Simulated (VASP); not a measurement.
# AlIn2B2As (Immm) in VASP: single point with PBE

Aim: the single point of AlIn2B2As with PBE.

All numbers are computed with VASP 6.6.1; they aren't measurements. Logs are shortened: lines on timing, memory, paths and dates and some standing lists are left out, and cuts for length are marked.

## (1) The cell of the first run

It takes space group Immm (No. 71, orthorhombic). The conventional cell has a = 3.836 Å, b = 5.852 Å, c = 10.528 Å, α = 90.00°, β = 90.00°, γ = 90.00°. Within 2.8 Å of Al (site symmetry mmm) lie 4 B at 2.09 Å. Within 4.2 Å of In (site symmetry mm2) lie 4 As at 3.03 to 4.13 Å and 6 B at 3.04 to 3.68 Å and 4 Al at 3.49 to 3.75 Å and 6 In at 3.55 to 3.84 Å. Within 2.2 Å of B (site symmetry m2m) lie 1 B at 1.67 Å and 1 As at 2.09 Å and 2 Al at 2.09 Å. Within 2.8 Å of As (site symmetry mmm) lie 2 B at 2.09 Å.

The cell was generated, and may not be a known phase.

## (2) Single point, PBE

Input file INCAR:

```
ALGO = Normal ; EDIFF = 1E-6
ENCUT = 500 ; GGA = PE
GGA_COMPAT = F ; ISIF = 2
ISMEAR = 0 ; LASPH = T
LCHARG = F ; LREAL = F
LWAVE = F ; NBANDS = 29
NELM = 120 ; PREC = Accurate
SIGMA = 0.2
```

Input file KPOINTS:

```
k-points
0
Gamma
  5 5 5
```

Input file POSCAR:

```
AlIn2B2As
1.0
   -1.9181894539      2.9257780952      5.2641854964
    1.9181894539     -2.9257780952      5.2641854964
    1.9181894539      2.9257780952     -5.2641854964
Al In B As
1 2 2 1
Direct
    0.5000000000      0.5000000000      0.0000000000
    0.2226719983      0.7226719983      0.5000000000
    0.7773280017      0.2773280017      0.5000000000
    0.3573668972      0.0000000000      0.3573668972
    0.6426331028      0.0000000000      0.6426331028
    0.0000000000      0.0000000000      0.0000000000
```

Potentials or basis: VASP PAW PBE potentials, release 64 (Al, In_d, B, As).

Started as:

```sh
> cat potpaw_PBE.64/Al/POTCAR potpaw_PBE.64/In_d/POTCAR potpaw_PBE.64/B/POTCAR potpaw_PBE.64/As/POTCAR > POTCAR
> mpirun -np 1 vasp_std > vasp.out
```

OUTCAR:

```text
EDIFF = 1E-6
   ENCUT = 500
   GGA = PE
   ISIF = 2
   ISMEAR = 0
   LASPH = T
   LREAL = F
   NELM = 120
   PREC = Accurate

 ion  position               nearest neighbor table
   1  0.500  0.500  0.000-   5 2.09   4 2.09   5 2.09   4 2.09   2 3.49   3 3.49   2 3.49   3 3.49

   2  0.223  0.723  0.500-   6 3.03   6 3.03   4 3.04   5 3.04   1 3.49   1 3.49   3 3.55   3 3.55
                             3 3.55   3 3.55
   3  0.777  0.277  0.500-   6 3.03   6 3.03   5 3.04   4 3.04   1 3.49   1 3.49   2 3.55   2 3.55
                             2 3.55   2 3.55
   4  0.357  0.000  0.357-   5 1.67   6 2.09   1 2.09   1 2.09   3 3.04   2 3.04
   5  0.643  0.000  0.643-   4 1.67   6 2.09   1 2.09   1 2.09   3 3.04   2 3.04
   6  0.000  0.000  0.000-   4 2.09   5 2.09   3 3.03   2 3.03   2 3.03   3 3.03

  LATTYP: Found a body centered orthorhombic cell.
 ALAT       =     3.8363789078
 B/A-ratio  =     1.5252810869
 C/A-ratio  =     2.7443511827

  Lattice vectors:

 A1 = (  -1.9181894539,   2.9257780952,   5.2641854964)
 A2 = (   1.9181894539,  -2.9257780952,   5.2641854964)
 A3 = (   1.9181894539,   2.9257780952,  -5.2641854964)

Analysis of symmetry for initial positions (statically):
=====================================================================
 Subroutine PRICEL returns:
 Original cell was already a primitive cell.

 Routine SETGRP: Setting up the symmetry group for a
 body centered orthorhombic supercell.

 Subroutine GETGRP returns: Found  8 space group operations
 (whereof  8 operations were pure point group operations)
 out of a pool of  8 trial point group operations.

The static configuration has the point symmetry D_2h.

Analysis of symmetry for dynamics (positions and initial velocities):
=====================================================================
 Subroutine PRICEL returns:
 Original cell was already a primitive cell.

 Routine SETGRP: Setting up the symmetry group for a
 body centered orthorhombic supercell.

 Subroutine GETGRP returns: Found  8 space group operations
 (whereof  8 operations were pure point group operations)
 out of a pool of  8 trial point group operations.

The dynamic configuration has the point symmetry D_2h.

 Subroutine INISYM returns: Found  8 space group operations
 (whereof  8 operations are pure point group operations),
 and found     1 'primitive' translations

----------------------------------------------------------------------------------------

[... 104 lines left out ...]
   IBRION =     -1    ionic relax: 0-MD 1-quasi-New 2-CG
   NFREE  =      0    steps in history (QN), initial steepest desc. (CG)
   ISIF   =      2    stress and relaxation
   ISYM   =      2    0-nonsym 1-usesym 2-fastsym
   POTIM  = 0.5000    time-step for ionic-motion
   TEBEG  =    0.0;   TEEND  =   0.0 temperature during run
   PSTRESS=    0.0 pullay stress
   NELECT =      40.0000    total number of electrons
   NUPDOWN=      -1.0000    fix difference up-down
   EMIN   =  10.00;   EMAX   =-10.00  energy-range for DOS
   EFERMI =   0.00;   METHOD = LEGACY
   ISMEAR =     0;   SIGMA  =   0.20  broadening in eV -4-tet -1-fermi 0-gaus
   EFERMI_NEDOS =   21; number of points for ismear=-14 and -15
   IALGO  =     38    algorithm
   IMIX   =      4    mixing-type and parameters
     AMIX     =   0.40;   BMIX     =  1.00
     AMIX_MAG =   1.60;   BMIX_MAG =  1.00
  volume/ion in A,a.u.               =      19.70       132.91
  Fermi-wavevector in a.u.,A,eV,Ry     =   1.140915  2.156018 17.710542  1.301688
  Thomas-Fermi vector in A             =   2.277617
   LORBIT       =      0    0 simple, 1 ext, 2 COOP (PROOUT), +10 PAW based schemes
   GGA     = PE    functional components
   LHFCALC =     F    Hartree Fock is set to
   AEXX    =    0.0000 exact exchange contribution
   IVDW    =     0    specifies the selected vdW correction
   LEPSILON=     F    determine dielectric tensor
   LRPA    =     F    only Hartree local field effects (RPA)
 non-spin polarized calculation
 Gauss-broadening in eV      SIGMA  =   0.20
  energy-cutoff  :      500.00
  volume of cell :      118.17
 maximum number of plane-waves:      3017
 NGX is ok and might be reduce to    48

 number of electron      39.9999998 magnetization

 Free energy of the ion-electron system (eV)
  ---------------------------------------------------
  ext. energy  EPLUGINS =         0.00000000
  ---------------------------------------------------
  free energy    TOTEN  =       -23.22963556 eV

  energy without entropy =      -23.18912184  energy(sigma->0) =      -23.20937870

 E-fermi :   5.6878     XC(G=0):  -9.8541

 val. band max:        5.6407499792   @ k =   0.4000  -0.4000   0.4000
 cond. band min:       5.6957861876   @ k =   0.4000  -0.4000   0.4000
 fundamental gap:      0.0550362083
 Fermi energy:         5.6877839388

 k-point     1 :       0.0000    0.0000    0.0000
  band No.  band energies     occupation
      1      -8.7387      2.00000
      2      -8.7323      2.00000
      3      -8.7235      2.00000
      4      -8.6733      2.00000
      5      -8.6435      2.00000
      6      -8.6430      2.00000
[... 757 lines left out ...]
     28      10.9765      0.00000
     29      11.6635      0.00000

 [... further k-points ...]

------------------------ aborting loop because EDIFF is reached ----------------------------------------

  FORCE on cell =-STRESS in cart. coord.  units (eV):
  Direction    XX          YY          ZZ          XY          YZ          ZX
  --------------------------------------------------------------------------------------
  -------------------------------------------------------------------------------------
  Total        0.1304150      0.1325595      0.0042015     -0.0000000      0.0000000      0.0000000
  in kB        1.7681291      1.7972034      0.0569626     -0.0000000      0.0000000      0.0000000
  external PRESSURE =       1.2074317 kB  Pullay stress =       0.0000000 kB

 VOLUME and BASIS-vectors are now :
 -----------------------------------------------------------------------------
  energy-cutoff  :      500.00
  volume of cell :      118.17
      direct lattice vectors                 reciprocal lattice vectors
    -1.918189454  2.925778095  5.264185496     0.000000000  0.170894710  0.094981455
     1.918189454 -2.925778095  5.264185496     0.260662469  0.000000000  0.094981455
     1.918189454  2.925778095 -5.264185496     0.260662469  0.170894710  0.000000000

 POSITION                                       TOTAL-FORCE (eV/Angst)
 -----------------------------------------------------------------------------------
      0.00000      0.00000      5.26419         0.000000      0.000000     -0.000000
      1.91819      0.00000      2.34437        -0.000000      0.000000      0.050350
     -0.00000      2.92578      2.91981        -0.000000      0.000000     -0.050350
      0.00000      2.09115      0.00000         0.000000      0.063680      0.000000
      0.00000      3.76040      0.00000         0.000000     -0.063680     -0.000000
      0.00000      0.00000      0.00000         0.000000      0.000000     -0.000000
 -----------------------------------------------------------------------------------
    total drift:                               -0.000000     -0.000000      0.000000

  FREE ENERGIE OF THE ION-ELECTRON SYSTEM (eV)
  ---------------------------------------------------
  free  energy   TOTEN  =       -23.2296355580 eV

  energy  without entropy=      -23.1891218376  energy(sigma->0) =      -23.20937870
```

stdout:

```text
POSCAR found type information on POSCAR AlInB As
 POSCAR found :  4 types and       6 ions
 scaLAPACK will be used
 LDA part: xc-table for (Slater+PW92), standard interpolation
 POSCAR, INCAR and KPOINTS ok, starting setup
 FFT: planning ... GRIDC
 FFT: planning ... GRID_SOFT
 FFT: planning ... GRID
 WAVECAR not read
 entering main loop
```

Run time: 3.4 min. Hardware: 1 thread of Intel Xeon (Emerald Rapids), shared host; peak memory 0.38 GiB.

Results:

```
Free energy            : -23.2296 eV
Pressure               : 0.1 GPa
Largest force          : 0.064 eV/Å
Band gap on the k mesh : zero (bands 20 and 21 overlap by 1.34 eV)
```

Forces in eV/Å, atoms in the order of the input:
```
Al   0.000  0.000  0.000
In   0.000  0.000  0.050
In   0.000  0.000 -0.050
B    0.000  0.064  0.000
B    0.000 -0.064  0.000
As   0.000  0.000  0.000
```

Stress tensor (GPa, compression positive):
```
0.18 0.00 0.00
0.00 0.18 0.00
0.00 0.00 0.01
```

Levels at points of the mesh, in eV from the Fermi level:
```
           k point  band 18  band 19  band 20  band 21  band 22  band 23
(0.00, 0.00, 0.00)    -1.99     0.25     0.33     1.44     1.67     2.58
```

Caveat: spin-orbit coupling is left out, which moves the levels of the heavy elements.

The gap in the log of VASP goes by the Fermi energy; the results here count the filled bands.